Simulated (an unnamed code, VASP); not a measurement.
**HgTe: VASP beside the unnamed code**

```
Hg Te
1.0
     4.43636    0.00000    0.00000
    -2.21818    3.84200    0.00000
     0.00000    0.00000   10.06786
Hg Te
3 3
Cartesian
  0.7930 1.3736 0.0000
  -1.4251 2.4684 6.7119
  2.8503 0.0000 3.3560
  0.9999 1.7318 5.0339
  -1.2183 2.1102 1.6780
  2.4366 0.0000 8.3899
```

Alike in both runs: functional LDA; k mesh 6 × 6 × 4; occupations gaussian, width 0.02 eV; no spin polarisation.

The unnamed code relaxed the structure, and its values are those at the end. VASP's run is a single point on that final structure, the one shown.

|  | VASP | unnamed code |
| --- | --- | --- |
| version | VASP 6.6.1 | unnamed code |
| potentials or method | VASP PAW LDA potentials, release 64 (Hg, Te), cutoff 520 eV | scalar-relativistic, plane waves, PAW |
| valence electrons in the cell | 54 | 108 |

VASP gave:

| Item | Value |
| --- | --- |
| gap on the k mesh at the Fermi level (eV) | 0.34 |
| least direct gap on the mesh (eV) | 0.59 |
| pressure (GPa) | 0.4 |
| rms of the force components (eV/Å) | 0.023 |

Problem. What did the unnamed code give for the same quantities?

Solution. gap on the k mesh at the Fermi level (eV): 0.34; least direct gap on the mesh (eV): 0.59; pressure (GPa): 0.0; rms of the force components (eV/Å): 0.000.

LDA's correlation is that of Perdew and Zunger in VASP and of Perdew and Wang (1992) in the unnamed code. VASP's potentials hold 54 valence electrons a cell and the unnamed code's 108, so a difference there can come from the potentials and not from the codes.

Spin-orbit coupling is off throughout.

How long it took:

|  | VASP | unnamed code |
| --- | --- | --- |
| wall time | not given | 168 s |
| run on | 1 core | 1 thread |
| processor | AMD EPYC 7R43 (Zen 3) | virtual AMD Turin (Zen 5) |
| launch command | `mpirun -np 1 vasp_std > vasp.out` | `dft run input.yaml --threads 1 --pin off --max-ram 2560MiB --backend cpu --events-out ev --progress --plain --runs-dir out` |

Each time is that of a single run on a host shared with other jobs, which can slow it. The unnamed code's time covers its whole relaxation, of 8 steps. The unnamed code was a development build.
